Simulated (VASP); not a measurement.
# Si16C17 (a cell with a defect) in VASP: further runs

The runs below take Si16C17 (a cell with a defect) through relaxation of the atoms, single point, with PBE.

Everything below comes from runs of VASP 6.6.1. Logs are shortened: lines on timing, memory, paths and dates and some standing lists are left out, and cuts for length are marked.

### 1 The cell of the first run

The cell holds a defect, 33 atoms: a = 7.586 Å, b = 7.586 Å, c = 7.586 Å, α = 109.47°, β = 109.47°, γ = 109.47°.

### 2 Relaxation of the atoms, PBE (with an interstitial atom)

Input file INCAR:

```
SYSTEM = Si16C17
PREC = Accurate
ENCUT = 520
EDIFF = 1E-6
ISMEAR = 0
SIGMA = 0.01
LREAL = Auto
LASPH = .True.
NELM = 80
ALGO = Normal
ISIF = 2
LWAVE = .False.
LCHARG = .False.
GGA = PE
IBRION = 2
NSW = 65
EDIFFG = -0.025
NELECT = 130.0
KPAR = 2
```

Input file KPOINTS:

```
Automatic mesh
0
Gamma
  2 2 2
  0.5 0.5 0.5
```

Input file POSCAR:

```
Si16C17
1.0
   -4.3797259441     -4.3797259441      4.3797259441
    4.3797259441      4.3797259441      4.3797259441
   -4.3797259441      4.3797259441     -4.3797259441
Si C
16 17
Direct
    0.0053450527      0.2646510732      0.0003644455
    0.2363639587      0.2459500638      0.7406584377
    0.0262587968      0.5149960793      0.7468192857
    0.5164248482      0.2670679295      0.5166272400
    0.2569486781      0.5075940299      0.5003692121
    0.0000656423      0.7507140383      0.4840444962
    0.7550074667      0.2466689984      0.2600722027
    0.4960327387      0.5056676362      0.2600884433
    0.2784592164      0.7696176661      0.2529731705
    0.0145642940      0.0241881589      0.2550252567
    0.6729233602      0.4219715267      0.0011114084
    0.5139696200      0.7560107821      0.0003623188
    0.2598026798      0.0099518701     -0.0023580192
    0.7686124671      0.7764992084      0.7504547164
    0.4953075616     -0.0129818955      0.7406754709
    0.7569514299      0.0076030216      0.5003716249
    0.2508421597      0.5127959094      0.2533566350
    0.4702567906      0.4916563369      0.0004067791
    0.2682064450      0.7689364715      0.0020552196
    0.7886009390      0.5400747171      0.7646628688
    0.5091752169      0.7485448297      0.7473994203
    0.2498723090      0.0005211761      0.7407201006
    0.0063950155      0.5051669942      0.4926863223
    0.7545272306      0.7570499151      0.4926962242
    0.5140541266      0.0128689456      0.5080376738
    0.2622234709      0.2646990212      0.5080277697
    0.0223693124      0.7776608627      0.2332875016
    0.7621387076      0.0014887117      0.2533446614
    0.5094791994      0.2601250559      0.2598863225
    0.0154182941      0.0216154814      0.0044117053
    0.7409837518      0.2208956440      0.0004086423
   -0.0021080339      0.2598319919      0.7473957495
   -0.1423051723      0.6094839671     -0.0020224431
```

Potentials or basis: VASP PAW PBE potentials, release 64 (Si, C).

On the command line:

```bash
cat potpaw_PBE.64/Si/POTCAR potpaw_PBE.64/C/POTCAR > POTCAR
mpirun -np 4 vasp_std > vasp.out
```

OUTCAR:

```text
SYSTEM = Si16C17
   PREC = Accurate
   ENCUT = 520
   EDIFF = 1E-6
   ISMEAR = 0
   LREAL = Auto
   LASPH = .True.
   NELM = 80
   ISIF = 2
   GGA = PE
   IBRION = 2
   NSW = 65
   EDIFFG = -0.025
   NELECT = 130.0

 ion  position               nearest neighbor table
   1  0.005  0.265  0.000-  30 1.88  32 1.89  17 1.89  31 1.92  14 3.02   8 3.04   2 3.04  10 3.07
                            16 3.10   5 3.10   3 3.13  11 3.13   9 3.13
   2  0.236  0.246  0.741-  32 1.86  18 1.88  26 1.88  22 1.90  11 2.75  16 2.97   3 2.98  10 3.01
                             1 3.04  13 3.06   6 3.07   5 3.11   4 3.13
   3  0.026  0.515  0.747-  23 1.86  32 1.88  19 1.90  20 1.92   5 2.96   2 2.98  12 3.02   7 3.02
                            13 3.07   6 3.09   1 3.13   9 3.14  16 3.15
   4  0.516  0.267  0.517-  26 1.90  25 1.90  29 1.91  20 2.01   7 3.07   8 3.07   9 3.09  11 3.10
                            16 3.10   5 3.10  10 3.11   2 3.13  15 3.13
   5  0.257  0.508  0.500-  17 1.87  21 1.87  23 1.88  26 1.88   3 2.96   8 2.97  15 2.97  10 2.99
                            12 3.10   1 3.10   4 3.10   6 3.10   2 3.11   7 3.11
   6  0.000  0.751  0.484-  24 1.90  23 1.90  22 1.91  27 2.03   2 3.07  15 3.07  11 3.09  14 3.09
                             3 3.09   5 3.10  16 3.10  10 3.12   8 3.13   7 3.13
   7  0.755  0.247  0.260-  28 1.86  31 1.88  23 1.88  29 1.90  11 2.74  16 2.97  10 2.99   3 3.02
                            12 3.04   4 3.07  13 3.07   5 3.11   6 3.13
   8  0.496  0.506  0.260-  17 1.86  18 1.88  24 1.88  29 1.90  11 2.75   5 2.97   9 2.99   1 3.04
                            14 3.05   4 3.07  13 3.07  16 3.11   6 3.13
   9  0.278  0.770  0.253-  25 1.86  19 1.88  17 1.89  27 1.92  16 2.96   8 2.99  12 3.02  15 3.03
                            13 3.07   4 3.09   1 3.13   3 3.14
  10  0.015  0.024  0.255-  27 1.84  28 1.86  26 1.88  30 1.90   7 2.99   5 2.99   2 3.01   1 3.07
                            12 3.10   4 3.11  13 3.11   6 3.12  16 3.12  14 3.13
  11  0.673  0.422  0.001-  33 1.64  31 1.76  18 1.78  27 2.52  20 2.53   7 2.74  15 2.74   8 2.75
                             2 2.75   6 3.09   4 3.10   1 3.13
  12  0.514  0.756  0.000-  21 1.89  28 1.89  19 1.90  18 1.92   3 3.02   9 3.02   7 3.04  15 3.04
                             5 3.10  16 3.10  10 3.10  14 3.13  13 3.15
  13  0.260  0.010  0.998-  19 1.86  22 1.90  30 1.90  29 1.93  14 3.04  15 3.05   2 3.06   3 3.07
                             7 3.07   9 3.07   8 3.07  10 3.11  12 3.15
  14  0.769  0.776  0.750-  24 1.87  20 1.88  30 1.89  21 1.90  16 2.98  15 3.01   1 3.02  13 3.04
                             8 3.05   6 3.09  10 3.13  12 3.13
  15  0.495  0.987  0.741-  21 1.86  31 1.88  25 1.88  22 1.90  11 2.74   5 2.97  14 3.01   9 3.03
                            12 3.04  13 3.05   6 3.07  16 3.11   4 3.13
  16  0.757  0.008  0.500-  28 1.87  32 1.87  24 1.88  25 1.88   9 2.96   7 2.97   2 2.97  14 2.98
                             1 3.10  12 3.10   4 3.10   6 3.10   8 3.11  15 3.11  10 3.12   3 3.15
  17  0.251  0.513  0.253-   8 1.86   5 1.87   1 1.89   9 1.89
  18  0.470  0.492  0.000-  11 1.78   8 1.88   2 1.88  12 1.92
  19  0.268  0.769  0.002-  13 1.86   9 1.88   3 1.90  12 1.90
  20  0.789  0.540  0.765-  33 1.50  14 1.88   3 1.92   4 2.01  11 2.53
  21  0.509  0.749  0.747-  15 1.86   5 1.87  12 1.89  14 1.90
  22  0.250  0.001  0.741-  15 1.90   2 1.90  13 1.90   6 1.91
  23  0.006  0.505  0.493-   3 1.86   5 1.88   7 1.88   6 1.90
  24  0.755  0.757  0.493-  14 1.87  16 1.88   8 1.88   6 1.90
  25  0.514  0.013  0.508-   9 1.86  16 1.88  15 1.88   4 1.90
  26  0.262  0.265  0.508-  10 1.88   5 1.88   2 1.88   4 1.90
[... 228 lines left out ...]
  ---------------------------------------------------
  ext. energy  EPLUGINS =         0.00000000
  ---------------------------------------------------
  free energy    TOTEN  =      -261.36621146 eV

  energy without entropy =     -261.36621146  energy(sigma->0) =     -261.36621146

------------------------ aborting loop because EDIFF is reached ----------------------------------------

  FORCE on cell =-STRESS in cart. coord.  units (eV):
  Direction    XX          YY          ZZ          XY          YZ          ZX
  --------------------------------------------------------------------------------------
  -------------------------------------------------------------------------------------
  Total      -18.3246841    -18.2460257      6.2337717      7.1008125      0.7757013      1.5232116
  in kB      -87.3667701    -86.9917496     29.7208123     33.8546111      3.6983184      7.2622303
  external PRESSURE =     -48.2125691 kB  Pullay stress =       0.0000000 kB
[... 182 lines left out ...]
  FREE ENERGIE OF THE ION-ELECTRON SYSTEM (eV)
  ---------------------------------------------------
  free  energy   TOTEN  =      -261.6087052961 eV

  energy  without entropy=     -261.6087052961  energy(sigma->0) =     -261.60870530

[... ionic steps 4 to 16 ...]

--------------------------------------- Ionic step       17  -------------------------------------------

 number of electron     130.0000001 magnetization

------------------------ aborting loop because EDIFF is reached ----------------------------------------
[... 129 lines left out ...]
--------------------------------------- Ionic step       19  -------------------------------------------

 number of electron     130.0000002 magnetization

 Free energy of the ion-electron system (eV)
  ---------------------------------------------------
  ext. energy  EPLUGINS =         0.00000000
  ---------------------------------------------------
  free energy    TOTEN  =      -261.69783283 eV

  energy without entropy =     -261.69783283  energy(sigma->0) =     -261.69783283

 E-fermi :   8.3970     XC(G=0): -11.3300

 val. band max:        8.3313776527   @ k =   0.2500  -0.2500   0.2500
 cond. band min:       9.2468248754   @ k =  -0.2500   0.2500   0.2500
 fundamental gap:      0.9154472227
 Fermi energy:         8.3970146948

 k-point     1 :       0.2500    0.2500    0.2500
  band No.  band energies     occupation
      1      -7.7204      2.00000
      2      -6.2784      2.00000
      3      -6.0866      2.00000
      4      -6.0522      2.00000
      5      -4.8088      2.00000
      6      -4.2657      2.00000
[... 309 lines left out ...]
     76      13.2237      0.00000
     77      13.3102      0.00000
 [bands above 77 left out]

------------------------ aborting loop because EDIFF is reached ----------------------------------------

  FORCE on cell =-STRESS in cart. coord.  units (eV):
  Direction    XX          YY          ZZ          XY          YZ          ZX
  --------------------------------------------------------------------------------------
  -------------------------------------------------------------------------------------
  Total      -16.8458735    -16.8395667      2.0475321      5.9922671     -0.2531610      0.2731617
  in kB      -80.3162309    -80.2861615      9.7620382     28.5693888     -1.2069981      1.3023556
  external PRESSURE =     -50.2801181 kB  Pullay stress =       0.0000000 kB
[... 48 lines left out ...]
  FREE ENERGIE OF THE ION-ELECTRON SYSTEM (eV)
  ---------------------------------------------------
  free  energy   TOTEN  =      -261.6978328274 eV

  energy  without entropy=     -261.6978328274  energy(sigma->0) =     -261.69783283

 reached required accuracy - stopping structural energy minimisation
```

It took 8.1 min on 4 MPI ranks of AMD EPYC 7R43 (Zen 3), shared host; peak memory 0.3 GiB.

Results:

| Item | Value |
| --- | --- |
| Free energy | -261.6978 eV |
| Energy gained by relaxing | 10.0 meV/atom |
| Ionic steps | 19 |
| Largest force after relaxing | 0.019 eV/Å |

Forces on the atoms (eV/Å):
```
Si  -0.002 -0.003  0.006
Si   0.002  0.012 -0.003
Si  -0.003 -0.002  0.001
Si  -0.004  0.002 -0.004
Si   0.009 -0.002  0.013
Si   0.001 -0.006 -0.004
Si  -0.013 -0.005  0.001
Si   0.005  0.009  0.000
Si   0.008 -0.001  0.000
Si   0.002  0.003 -0.003
Si   0.013  0.003  0.013
Si   0.007  0.005  0.001
Si   0.003  0.001  0.000
Si   0.002 -0.003 -0.003
Si  -0.007 -0.010 -0.002
Si  -0.004  0.003  0.008
C   -0.004 -0.005 -0.003
C   -0.009 -0.004  0.002
C    0.008  0.004 -0.002
C    0.005  0.002 -0.002
C   -0.007  0.001 -0.001
C    0.000  0.000  0.005
C   -0.004  0.006  0.000
C   -0.012  0.003 -0.001
C    0.005 -0.005 -0.002
C    0.004 -0.007  0.005
C    0.005 -0.003 -0.006
C    0.013  0.002 -0.011
C    0.007  0.002  0.005
C   -0.014  0.000  0.000
C   -0.004 -0.004 -0.002
C   -0.006 -0.003 -0.006
C   -0.006  0.005 -0.007
```

Step by step:
```csv
step,energy change (eV),largest force (eV/Å),pressure (GPa)
1,0.0000,3.3607,-4.82
2,0.6203,5.6671,-4.88
3,-0.2425,1.0286,-5.23
4,-0.2925,0.5510,-4.79
5,-0.3049,0.4122,-4.95
6,-0.3166,0.5788,-4.87
7,-0.3167,0.5468,-4.87
8,-0.3232,0.2567,-4.93
9,-0.3233,0.2149,-4.92
10,-0.3273,0.1151,-4.95
11,-0.3278,0.1467,-4.96
12,-0.3298,0.1400,-4.98
13,-0.3298,0.1513,-4.98
14,-0.3311,0.0541,-5.02
15,-0.3311,0.0556,-5.02
16,-0.3315,0.0614,-5.02
17,-0.3315,0.0547,-5.02
18,-0.3316,0.0416,-5.03
19,-0.3316,0.0188,-5.03
```

Final structure:
```
CELL_PARAMETERS angstrom
-4.37973 -4.37973 4.37973
4.37973 4.37973 4.37973
-4.37973 4.37973 -4.37973
ATOMIC_POSITIONS crystal
Si 0.00735 0.26540 0.00051
Si 0.23571 0.24645 0.73940
Si 0.02560 0.51974 0.75084
Si 0.51495 0.26574 0.51526
Si 0.25724 0.50798 0.50060
Si 0.99954 0.75037 0.48544
Si 0.75675 0.24722 0.26160
Si 0.49639 0.50753 0.26155
Si 0.27506 0.76922 0.25012
Si 0.01845 0.02577 0.24997
Si 0.66253 0.41328 0.00219
Si 0.51467 0.75819 0.00057
Si 0.26056 0.01133 0.00035
Si 0.76882 0.77639 0.75076
Si 0.49565 0.98659 0.73949
Si 0.75726 0.00809 0.50054
C 0.25061 0.51483 0.25391
C 0.47025 0.49447 0.00069
C 0.27063 0.76606 0.00056
C 0.79171 0.54252 0.77430
C 0.51070 0.74835 0.74721
C 0.25111 0.00194 0.74049
C 0.00641 0.50605 0.49418
C 0.75520 0.75723 0.49410
C 0.51270 0.01259 0.50677
C 0.26172 0.26337 0.50668
C 0.01651 0.76729 0.22478
C 0.76417 0.00148 0.25394
C 0.51104 0.26181 0.25999
C 0.01518 0.02133 0.00038
C 0.74372 0.22109 0.00078
C 0.99755 0.26162 0.74725
C 0.85742 0.60827 0.99921
```

Caveat: the cell carries a net charge on a neutralising background, which shifts energy and pressure; the cell differs from its parent crystal (with an interstitial atom); the cell is charged against a uniform background, so pressure and absolute levels hang on convention.

(Part 1 of 2 ends here.)
